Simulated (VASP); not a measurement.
Sn2Bi3O3:

```
CELL_PARAMETERS angstrom
5.31780 0.00000 0.00000
0.00000 5.31780 0.00000
0.00000 0.00000 7.34334
ATOMIC_POSITIONS crystal
Sn 0.00000 0.00000 0.17753
Sn 0.00000 0.00000 0.82247
Bi 0.50000 0.50000 0.78229
Bi 0.50000 0.50000 0.21771
Bi 0.00000 0.00000 0.50000
O 0.00000 0.50000 0.50000
O 0.50000 0.00000 0.50000
O 0.50000 0.50000 0.00000
```

The cell was generated, and may not be a known phase.

```yaml
Program: VASP 6.6.1
Task: relaxation of cell and atoms
Functional: PBE
Potentials_or_basis: VASP PAW PBE potentials, release 64 (Sn_d, Bi_d, O)
Cutoff: 600 eV
k_mesh: 3 × 3 × 2
Occupations: gaussian, width 0.2 eV
Spin: no spin polarisation
```

At the start: pressure 24.2 GPa; volume 25.96 Å³/atom.

Q: Where does the relaxation end?

A: Over 24 steps the energy falls by 1886.5 meV/atom and the volume is 22.54 Å³/atom (-13.2 %); space group P4/mmm (No. 123, to 0.1 Å) before and after.

The path:
| step | energy change (eV) | largest force (eV/Å) | pressure (GPa) | volume (Å³) |
| --- | --- | --- | --- | --- |
| 1 | 0.0000 | 27.6651 | 24.20 | 207.66 |
| 2 | -4.9718 | 4.3892 | -8.06 | 304.43 |
| 3 | -7.2051 | 0.9202 | -8.94 | 292.69 |
| 4 | -7.9997 | 0.5192 | -9.22 | 285.68 |
| 5 | -9.7116 | 0.3509 | -9.21 | 259.84 |
| 6 | -10.7900 | 1.1142 | -8.11 | 235.01 |
| 7 | -11.1471 | 1.5361 | -5.89 | 221.65 |
| 8 | -11.1260 | 1.3897 | -4.40 | 217.80 |
| 9 | -11.1511 | 1.5320 | -5.60 | 220.72 |
| 10 | -12.8783 | 1.5464 | -3.56 | 197.31 |
| 11 | -9.8955 | 1.1112 | 39.97 | 132.29 |
| 12 | -13.8784 | 1.4191 | -0.04 | 180.45 |
| 13 | -14.0818 | 1.4536 | 9.06 | 159.72 |
| 14 | -14.2023 | 1.3834 | 4.71 | 167.64 |
| 15 | -14.6493 | 1.1253 | 3.07 | 170.27 |
| 16 | -14.6995 | 1.1772 | 3.06 | 169.76 |
| 17 | -14.9120 | 0.9712 | -1.10 | 180.01 |
| 18 | -14.9192 | 0.9292 | -1.83 | 182.34 |
| 19 | -15.0387 | 0.4162 | -0.64 | 180.35 |
| 20 | -15.0499 | 0.1461 | -0.05 | 179.58 |
| 21 | -15.0851 | 0.0265 | 0.48 | 178.76 |
| 22 | -15.0875 | 0.0576 | 0.70 | 178.46 |
| 23 | -15.0908 | 0.1145 | -0.36 | 181.34 |
| 24 | -15.0920 | 0.0748 | -0.03 | 180.35 |

Final structure:
```
Sn Bi O
1.0
     4.47047    0.00000    0.00000
     0.00000    4.47047    0.00000
     0.00000    0.00000    9.02397
Sn Bi O
2 3 3
Direct
  0.00000 0.00000 0.16294
  0.00000 0.00000 0.83706
  0.50000 0.50000 0.75920
  0.50000 0.50000 0.24080
  0.00000 0.00000 0.50000
  0.00000 0.50000 0.50000
  0.50000 0.00000 0.50000
  0.50000 0.50000 0.00000
```

Caveat: the k points lie up to 0.47 Å⁻¹ apart in the final cell, too coarse for converged energies and pressures of a metal; a cell axis changed by over 15 % at a fixed basis, so the end point is rough; the relaxation stopped at a loose force limit of 0.08 eV/Å, so its end isn't a converged minimum.

Timing: the PBE cell relaxation behind this (8 atoms in its input) took 16 min of wall time on one MPI rank of AMD EPYC 9R45 (Zen 5). Launch command: `mpirun -np 1 vasp_std > vasp.out`. The host was shared, so the time is rough.
